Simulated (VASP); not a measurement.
Runs of VASP 6.6.1 on Al2O3. The structure is that of space group Pm (No. 6), or close to it. The cells are those of the table. 

```csv
cell,gap on the mesh (eV),pressure (GPa),largest force (eV/Å)
"a = 2.995, b = 4.629, c = 9.800 Å, angles 78.6, 90.0, 90.0°, 10 atoms",(a),-2.8,3.80
"a = 2.995, b = 4.629, c = 10.354 Å, angles 68.1, 90.0, 90.0°, 10 atoms",2.70,(b),4.01
"a = 2.995, b = 4.629, c = 9.617 Å, angles 87.7, 90.0, 90.0°, 10 atoms",4.12,1.1,1.83
"a = 2.995, b = 4.629, c = 9.678 Å, angles 83.1, 90.0, 90.0°, 10 atoms",2.83,-0.9,3.10
```

Alike in all rows: task single point; level r2SCAN; potentials or basis VASP PAW PBE potentials, release 64 (Al, O); no spin polarisation; k mesh 7 × 5 × 3; cutoff (eV) 660; smearing gaussian 0.05 eV.

Estimate the missing entries.

(a) 0.67; (b) -3.8.

Caveats: the PAW data sets were made with another functional, which shifts forces and pressure a little; the stress differs along the axes, from -9 to 3 GPa (at least some runs); semilocal functionals underestimate gaps, and a narrow one can read as zero (at least some runs); the cell stands under tension (at least some runs); the stress differs along the axes, from -4 to 2 GPa (at least some runs).

A k mesh can miss the band edges.

Timing: 4 timed runs behind this (r2SCAN single point; inputs of 10 atoms) took 16 to 17 min of wall time each, on one MPI rank of virtual AMD Turin. Launch command: `mpirun -np 1 vasp_std > vasp.out`. The hosts were shared with other jobs, which can slow a run.
